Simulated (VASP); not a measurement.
# InSe in VASP: single point with PBEsol

Aim: the single point of InSe with PBEsol.

All numbers are computed with VASP 6.6.1; they aren't measurements. Logs are shortened: lines on timing, memory, paths and dates and some standing lists are left out, and cuts for length are marked.

## (1) The cell of the first run

The cell holds a sheet with vacuum, 4 atoms: a = 3.996 Å, b = 3.996 Å, c = 34.520 Å, α = 90.00°, β = 90.00°, γ = 120.00°.

## (2) Single point, PBEsol

Contents of INCAR:

```
SYSTEM = InSe
PREC     = Accurate       ! precision mode
ENCUT    = 400            ! plane-wave cutoff, eV
EDIFF    = 1E-6           ! SCF threshold, eV
ISMEAR   = 0              ! smearing method
SIGMA    = 0.03           ! smearing width, eV
LREAL    = .False.        ! projectors in reciprocal space
LASPH    = .True.         ! aspherical terms in the spheres
NELM     = 120            ! most SCF steps
ALGO     = Normal         ! electronic algorithm
ISIF     = 2              ! what is computed and relaxed
LWAVE    = .False.        ! write WAVECAR
LCHARG   = .False.        ! write CHGCAR
LDIPOL   = .True.       
IDIPOL   = 3            
DIPOL    = 0.5 0.5 0.280
GGA      = PS             ! functional
NBANDS   = 27             ! bands
GGA_COMPAT= .False.      
NELMDL   = -8
```

Contents of KPOINTS:

```
Automatic mesh
0
Gamma
  12 12 1
  0 0 0
```

Contents of POSCAR:

```
InSe
1.0
    3.9957304940      0.0000000000      0.0000000000
   -1.9978652470      3.4604041145      0.0000000000
    0.0000000000      0.0000000000     34.5200000026
Se In
2 2
Direct
    0.6666666667      0.3333333333      0.2030704922
    0.6666666667      0.3333333333      0.3577638067
    0.3333333333      0.6666666667      0.2402534458
    0.3333333333      0.6666666667      0.3205808531
```

Potentials or basis: VASP PAW PBE potentials, release 64 (Se, In_d).

Started as:

```sh
$ cat potpaw_PBE.64/Se/POTCAR potpaw_PBE.64/In_d/POTCAR > POTCAR
$ mpirun -np 1 vasp_std > vasp.out
```

OUTCAR:

```text
SYSTEM = InSe
   PREC = Accurate
   ENCUT = 400
   EDIFF = 1E-6
   ISMEAR = 0
   LREAL = .False.
   LASPH = .True.
   NELM = 120
   ISIF = 2
   GGA = PS
   NELMDL = -8

 ion  position               nearest neighbor table
   1  0.667  0.333  0.203-   3 2.64   3 2.64   3 2.64
   2  0.667  0.333  0.358-   4 2.64   4 2.64   4 2.64
   3  0.333  0.667  0.240-   1 2.64   1 2.64   1 2.64   4 2.77
   4  0.333  0.667  0.321-   2 2.64   2 2.64   2 2.64   3 2.77

  LATTYP: Found a hexagonal cell.
 ALAT       =     3.9957304940
 C/A-ratio  =     8.6392213024

  Lattice vectors:

 A1 = (   3.9957304940,   0.0000000000,   0.0000000000)
 A2 = (  -1.9978652470,   3.4604041145,   0.0000000000)
 A3 = (   0.0000000000,   0.0000000000,  34.5200000026)

Analysis of symmetry for initial positions (statically):
=====================================================================
 Subroutine PRICEL returns:
 Original cell was already a primitive cell.

 Routine SETGRP: Setting up the symmetry group for a
 hexagonal supercell.

 Subroutine GETGRP returns: Found 12 space group operations
 (whereof  6 operations were pure point group operations)
 out of a pool of 24 trial point group operations.

The static configuration has the point symmetry C_3v.
 The point group associated with its full space group is D_3h.

Analysis of symmetry for dynamics (positions and initial velocities):
=====================================================================
 Subroutine PRICEL returns:
 Original cell was already a primitive cell.

 Routine SETGRP: Setting up the symmetry group for a
 hexagonal supercell.

 Subroutine GETGRP returns: Found 12 space group operations
 (whereof  6 operations were pure point group operations)
 out of a pool of 24 trial point group operations.

The dynamic configuration has the point symmetry C_3v.
 The point group associated with its full space group is D_3h.

 Subroutine INISYM returns: Found 12 space group operations
 (whereof  6 operations are pure point group operations),
 and found     1 'primitive' translations

----------------------------------------------------------------------------------------

                                     Primitive cell

  volume of cell :     477.3026

  direct lattice vectors                    reciprocal lattice vectors
     3.995730494  0.000000000  0.000000000     0.250267129  0.144491794  0.000000000
    -1.997865247  3.460404115  0.000000000     0.000000000  0.288983589  0.000000000
     0.000000000  0.000000000 34.520000003     0.000000000  0.000000000  0.028968714

  length of vectors
     3.995730494  3.995730494 34.520000003     0.288983589  0.288983589  0.028968714

  position of ions in fractional coordinates (direct lattice)
     0.666666667  0.333333333  0.203070492
     0.666666667  0.333333333  0.357763807
     0.333333333  0.666666667  0.240253446
     0.333333333  0.666666667  0.320580853

  ion indices of the primitive-cell ions
   primitive index   ion index
                 1           1
                 2           2
                 3           3
                 4           4

----------------------------------------------------------------------------------------

 KPOINTS: Automatic mesh

Automatic generation of k-mesh.
 Grid dimensions read from file:
 generate k-points for:   12   12    1

 Generating k-lattice:

  Cartesian coordinates                     Fractional coordinates (reciprocal lattice)
     0.020855594  0.012040983  0.000000000     0.083333333  0.000000000  0.000000000
     0.000000000  0.024081966  0.000000000     0.000000000  0.083333333  0.000000000
     0.000000000  0.000000000  0.028968714     0.000000000  0.000000000  1.000000000

  Length of vectors
     0.024081966  0.024081966  0.028968714

  Shift w.r.t. Gamma in fractional coordinates (k-lattice)
     0.000000000  0.000000000  0.000000000

 Subroutine IBZKPT returns following result:
 ===========================================

 Found     19 irreducible k-points:

 Following reciprocal coordinates:
            Coordinates               Weight
  0.000000  0.000000  0.000000      1.000000
  0.083333 -0.000000  0.000000      6.000000
  0.166667  0.000000  0.000000      6.000000
  0.250000  0.000000  0.000000      6.000000
  0.333333 -0.000000  0.000000      6.000000
  0.416667 -0.000000  0.000000      6.000000
[... 11 lines left out ...]
  0.333333  0.250000  0.000000     12.000000
  0.333333  0.333333  0.000000      2.000000
   k-points           NKPTS =     19   k-points in BZ     NKDIM =     19   number of bands    NBANDS=     27
   number of dos      NEDOS =    301   number of ions     NIONS =      4
   total plane-waves  NPLWV = 188160
   dimension x,y,z NGX =    28 NGY =   28 NGZ =  240
   dimension x,y,z NGXF=    56 NGYF=   56 NGZF=  480
   ions per type =               2   2
   NGX,Y,Z   is equivalent  to a cutoff of  11.65, 11.65, 11.56 a.u.
   NGXF,Y,Z  is equivalent  to a cutoff of  23.30, 23.30, 23.12 a.u.
 SYSTEM =  InSe
   PREC   = accura    normal or accurate (medium, high low for compatibility)
   ISTART =      0    job   : 0-new  1-cont  2-samecut
   ICHARG =      2    charge: 1-file 2-atom 10-const
   ISPIN  =      1    spin polarized calculation?
   LNONCOLLINEAR =      F non collinear calculations
   LSORBIT =      F    spin-orbit coupling
   LASPH  =      T    aspherical Exc in radial PAW
   ENCUT  =  400.0 eV  29.40 Ry    5.42 a.u.   6.52  6.52 56.29*2*pi/ulx,y,z
   NELM   =    120;   NELMIN=  2; NELMDL= -8     # of ELM steps
   EDIFF  = 0.1E-05   stopping-criterion for ELM
   LREAL  =      F    real-space projection
[... 7 lines left out ...]
   TEBEG  =    0.0;   TEEND  =   0.0 temperature during run
   PSTRESS=    0.0 pullay stress
   NELECT =      38.0000    total number of electrons
   NUPDOWN=      -1.0000    fix difference up-down
   EMIN   =  10.00;   EMAX   =-10.00  energy-range for DOS
   EFERMI =   0.00;   METHOD = LEGACY
   ISMEAR =     0;   SIGMA  =   0.03  broadening in eV -4-tet -1-fermi 0-gaus
   EFERMI_NEDOS =   21; number of points for ismear=-14 and -15
   IALGO  =     38    algorithm
   IMIX   =      4    mixing-type and parameters
     AMIX     =   0.40;   BMIX     =  1.00
     AMIX_MAG =   1.60;   BMIX_MAG =  1.00
  volume/ion in A,a.u.               =     119.33       805.25
  Fermi-wavevector in a.u.,A,eV,Ry     =   0.704268  1.330874  6.748405  0.495994
  Thomas-Fermi vector in A             =   1.789464
   LORBIT       =      0    0 simple, 1 ext, 2 COOP (PROOUT), +10 PAW based schemes
   GGA     = PS    functional components
   LHFCALC =     F    Hartree Fock is set to
   AEXX    =    0.0000 exact exchange contribution
   IVDW    =     0    specifies the selected vdW correction
   LEPSILON=     F    determine dielectric tensor
   LRPA    =     F    only Hartree local field effects (RPA)
 non-spin polarized calculation
 Gauss-broadening in eV      SIGMA  =   0.03
  energy-cutoff  :      400.00
  volume of cell :      477.30
 maximum number of plane-waves:      8765
 NGX is ok and might be reduce to    28

 dipolmoment           0.000000      0.000000     -0.000003 electrons x Angstroem

 number of electron      37.9999997 magnetization

 dipolmoment           0.000000      0.000000      0.000004 electrons x Angstroem

 Free energy of the ion-electron system (eV)
  ---------------------------------------------------
  ext. energy  EPLUGINS =         0.00000000
  ---------------------------------------------------
  free energy    TOTEN  =       -15.55816774 eV

  energy without entropy =      -15.55816774  energy(sigma->0) =      -15.55816774

 E-fermi :  -3.6064     XC(G=0):  -2.5042

 val. band max:       -3.7506063879   @ k =   0.0833   0.0833   0.0000
 cond. band min:      -2.1125171942   @ k =   0.0000   0.0000   0.0000
 fundamental gap:      1.6380891937
 Fermi energy:        -3.6064414648

 k-point     1 :       0.0000    0.0000    0.0000
  band No.  band energies     occupation
      1     -17.7229      2.00000
      2     -17.5238      2.00000
      3     -17.5238      2.00000
      4     -17.4341      2.00000
      5     -17.4341      2.00000
      6     -17.4246      2.00000
[... 19 lines left out ...]
     26       2.3104      0.00000
     27       2.4724      0.00000

 k-point     2 :       0.0833   -0.0000    0.0000
  band No.  band energies     occupation
      1     -17.7228      2.00000
      2     -17.5524      2.00000
      3     -17.5226      2.00000
      4     -17.4693      2.00000
      5     -17.4288      2.00000
      6     -17.4267      2.00000
[... 19 lines left out ...]
     26       2.3185      0.00000
     27       2.3979      0.00000

 k-point     3 :       0.1667    0.0000    0.0000
  band No.  band energies     occupation
      1     -17.7281      2.00000
      2     -17.6127      2.00000
      3     -17.5472      2.00000
      4     -17.5205      2.00000
      5     -17.4324      2.00000
      6     -17.4144      2.00000
[... 19 lines left out ...]
     26       2.3128      0.00000
     27       2.6478      0.00000

 k-point     4 :       0.2500    0.0000    0.0000
  band No.  band energies     occupation
      1     -17.7583      2.00000
      2     -17.6532      2.00000
      3     -17.6292      2.00000
      4     -17.5195      2.00000
      5     -17.4401      2.00000
      6     -17.3948      2.00000
[... 19 lines left out ...]
     26       2.5665      0.00000
     27       3.0659      0.00000

 k-point     5 :       0.3333   -0.0000    0.0000
  band No.  band energies     occupation
      1     -17.8084      2.00000
      2     -17.6955      2.00000
      3     -17.6609      2.00000
      4     -17.5202      2.00000
      5     -17.4477      2.00000
      6     -17.3753      2.00000
[... 19 lines left out ...]
     26       2.9892      0.00000
     27       3.6562      0.00000

 k-point     6 :       0.4167   -0.0000    0.0000
  band No.  band energies     occupation
      1     -17.8465      2.00000
      2     -17.7377      2.00000
      3     -17.6595      2.00000
      4     -17.5214      2.00000
      5     -17.4532      2.00000
      6     -17.3613      2.00000
[... 294 lines left out ...]
      1     -17.8581      2.00000
      2     -17.7554      2.00000
      3     -17.6579      2.00000
      4     -17.5353      2.00000
      5     -17.4413      2.00000
      6     -17.3660      2.00000
[... 19 lines left out ...]
     26       3.8672      0.00000
     27       4.4185      0.00000

 k-point    17 :       0.2500    0.2500    0.0000
  band No.  band energies     occupation
      1     -17.8432      2.00000
      2     -17.7411      2.00000
      3     -17.6594      2.00000
      4     -17.5376      2.00000
      5     -17.4346      2.00000
      6     -17.3767      2.00000
[... 19 lines left out ...]
     26       3.7332      0.00000
     27       3.9278      0.00000

 k-point    18 :       0.3333    0.2500    0.0000
  band No.  band energies     occupation
      1     -17.8567      2.00000
      2     -17.7572      2.00000
      3     -17.6576      2.00000
      4     -17.5427      2.00000
      5     -17.4305      2.00000
      6     -17.3775      2.00000
[... 19 lines left out ...]
     26       4.0493      0.00000
     27       4.1329      0.00000

 k-point    19 :       0.3333    0.3333    0.0000
  band No.  band energies     occupation
      1     -17.8594      2.00000
      2     -17.7616      2.00000
      3     -17.6569      2.00000
      4     -17.5464      2.00000
      5     -17.4245      2.00000
      6     -17.3831      2.00000
[... 19 lines left out ...]
     26       3.9047      0.00000
     27       4.3171      0.00000

------------------------ aborting loop because EDIFF is reached ----------------------------------------

 vacuum level on the upper side and lower side of the slab       (xc-potential included)        -0.006        -0.006

  FORCE on cell =-STRESS in cart. coord.  units (eV):
  Direction    XX          YY          ZZ          XY          YZ          ZX
  --------------------------------------------------------------------------------------
  -------------------------------------------------------------------------------------
  Total        0.0217879      0.0217879      0.0066006      0.0000000     -0.0000000      0.0000000
  in kB        0.0731361      0.0731361      0.0221565      0.0000000     -0.0000000      0.0000000
  external PRESSURE =       0.0561429 kB  Pullay stress =       0.0000000 kB

 VOLUME and BASIS-vectors are now :
 -----------------------------------------------------------------------------
  energy-cutoff  :      400.00
  volume of cell :      477.30
      direct lattice vectors                 reciprocal lattice vectors
     3.995730494  0.000000000  0.000000000     0.250267129  0.144491794  0.000000000
    -1.997865247  3.460404115  0.000000000     0.000000000  0.288983589  0.000000000
     0.000000000  0.000000000 34.520000003     0.000000000  0.000000000  0.028968714

 POSITION                                       TOTAL-FORCE (eV/Angst)
 -----------------------------------------------------------------------------------
      1.99787      1.15347      7.00999        -0.000000     -0.000000     -0.018351
      1.99787      1.15347     12.35001        -0.000000     -0.000000      0.018351
     -0.00000      2.30694      8.29355         0.000000      0.000000      0.016057
     -0.00000      2.30694     11.06645         0.000000      0.000000     -0.016057
 -----------------------------------------------------------------------------------
    total drift:                                0.000001     -0.000000      0.000084

  FREE ENERGIE OF THE ION-ELECTRON SYSTEM (eV)
  ---------------------------------------------------
  free  energy   TOTEN  =       -15.5581677372 eV

  energy  without entropy=      -15.5581677372  energy(sigma->0) =      -15.55816774

 vacuum level on the upper side and lower side of the slab         2.247         2.247
```

Run time: 4.9 min. Hardware: 1 thread of Intel Xeon (Emerald Rapids), shared host; peak memory 0.54 GiB.

Results:

```yaml
Free_energy: -15.5582 eV
Largest_force: 0.018 eV/Å
Band_gap_on_the_k_mesh: 1.64 eV (least direct gap 1.72 eV)
```

Forces in eV/Å, atoms in the order of the input:
```
Se   0.000  0.000 -0.018
Se   0.000  0.000  0.018
In   0.000  0.000  0.016
In   0.000  0.000 -0.016
```

Caveat: the PAW data sets were made with another functional, which shifts forces and pressure a little; spin-orbit coupling is left out, which moves the levels of the heavy elements.
